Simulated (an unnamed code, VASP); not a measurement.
## Zn5Se8 in VASP and in the unnamed code

INCAR

```
PREC     = Accurate       # precision mode
ENCUT    = 520            # plane-wave cutoff, eV
EDIFF    = 1E-6           # SCF threshold, eV
ISMEAR   = 0              # smearing method
SIGMA    = 0.1            # smearing width, eV
LREAL    = False          # projectors in reciprocal space
LASPH    = True           # aspherical terms in the spheres
NELM     = 60             # most SCF steps
ALGO     = Normal         # electronic algorithm
ISIF     = 2              # what is computed and relaxed
LWAVE    = False          # write WAVECAR
LCHARG   = False          # write CHGCAR
GGA      = PE             # functional
NBANDS   = 66             # bands
```

Contents of KPOINTS:

```
regular mesh
0
Gamma
  5 5 5
```

Contents of POSCAR:

```
Zn5Se8
1.0
   -0.8718000000      4.5287110000     -6.7673570000
   -5.2169750000      0.9149920000     -6.8005120000
   -6.1370260000      5.3828880000      0.0210280000
Zn Se
5 8
Direct
    0.5118429489      0.0068627196      0.4915612318
    0.1776129328      0.8891826154      0.4977729720
    0.5144200872      0.0193358687      0.9837883218
    0.3874786004      0.6799576113      0.9331844553
    0.0234402649      0.5322725583      0.9702306582
    0.6461845215      0.0794913979      0.1447822085
    0.1091682712      0.1108783715      0.1449721468
    0.6143179593      0.6064664515      0.1329860778
    0.1350892748      0.5851802322      0.1539239349
    0.5790755083      0.1466624048      0.6309761528
    0.0974158642      0.1200097571      0.6572852228
    0.6213080439      0.5961153034      0.6245676288
    0.0847844157      0.6349998659      0.6237637547
```

Input for the unnamed code:

```yaml
crystal:
  lattice:
    - [-0.8718, 4.528711, -6.767357]
    - [-5.216975, 0.914992, -6.800512]
    - [-6.137026, 5.382888, 0.021028]
  atoms:
    - { symbol: Zn, position: [0.5118429489, 0.0068627196, 0.4915612318] }
    - { symbol: Zn, position: [0.1776129328, 0.8891826154, 0.497772972] }
    - { symbol: Zn, position: [0.5144200872, 0.0193358687, 0.9837883218] }
    - { symbol: Zn, position: [0.3874786004, 0.6799576113, 0.9331844553] }
    - { symbol: Zn, position: [0.0234402649, 0.5322725583, 0.9702306582] }
    - { symbol: Se, position: [0.6461845215, 0.0794913979, 0.1447822085] }
    - { symbol: Se, position: [0.1091682712, 0.1108783715, 0.1449721468] }
    - { symbol: Se, position: [0.6143179593, 0.6064664515, 0.1329860778] }
    - { symbol: Se, position: [0.1350892748, 0.5851802322, 0.1539239349] }
    - { symbol: Se, position: [0.5790755083, 0.1466624048, 0.6309761528] }
    - { symbol: Se, position: [0.0974158642, 0.1200097571, 0.6572852228] }
    - { symbol: Se, position: [0.6213080439, 0.5961153034, 0.6245676288] }
    - { symbol: Se, position: [0.0847844157, 0.6349998659, 0.6237637547] }
basis:
  ecutwfc: 420
kpoints:
  mp_grid: { grid: [5, 5, 5] }
hamiltonian:
  xc: pbe
scf:
  occupations: { method: gaussian, width: 0.1 }
  n_extra_bands: 8
output:
  forces: true
  stress: true
  eigenvalues: true
  populations: true
  dos:
    method: { smearing: { sigma: 0.1, scheme: gaussian } }
    projected: true
    de: 0.02
  write_density: true
  write_potential: true
  elf: true
  volumetric_format: npy
```

Alike in both runs: task single point; functional PBE; k mesh 5 × 5 × 5; occupations gaussian, width 0.1 eV; no spin polarisation.

|  | VASP | unnamed code |
| --- | --- | --- |
| version | VASP 6.6.1 | unnamed code |
| potentials or method | VASP PAW PBE potentials, release 64 (Zn, Se) | scalar-relativistic, plane waves, PAW |
| plane-wave cutoff (eV) | 520 | 420 |
| valence electrons in the cell | 108 | 188 |

```csv
,VASP,unnamed code,unnamed code less VASP
gap on the k mesh at the Fermi level (eV),none,none,-
pressure (GPa),0.6,0.4,-0.17
"traceless stress, the component that is largest in VASP (GPa)",1.16,1.22,+0.055
rms of the force components (eV/Å),0.115,0.111,-0.0035
```

Atom by atom the forces differ by 0.011 eV/Å (rms over components). A gap of «none» marks a metal or a gap that the smearing closes. VASP's potentials hold 108 valence electrons a cell and the unnamed code's 188, so a difference there can come from the potentials and not from the codes.

Time and hardware:

|  | VASP | unnamed code |
| --- | --- | --- |
| wall time | not given | 61 s |
| run on | 1 core | 4 threads |
| processor | AMD EPYC 9R45 (Zen 5) | Intel Xeon Platinum 8488C (Sapphire Rapids) |
| launch command | `mpirun -np 1 vasp_std > vasp.out` | `dft run input.yaml --threads 4 --pin off --max-ram 9216MiB --backend cpu --events-out ev --progress --plain --runs-dir out` |

Each run was timed once on a shared host, so it is rough. A time includes anything else that the run computed. The unnamed code was a development build.
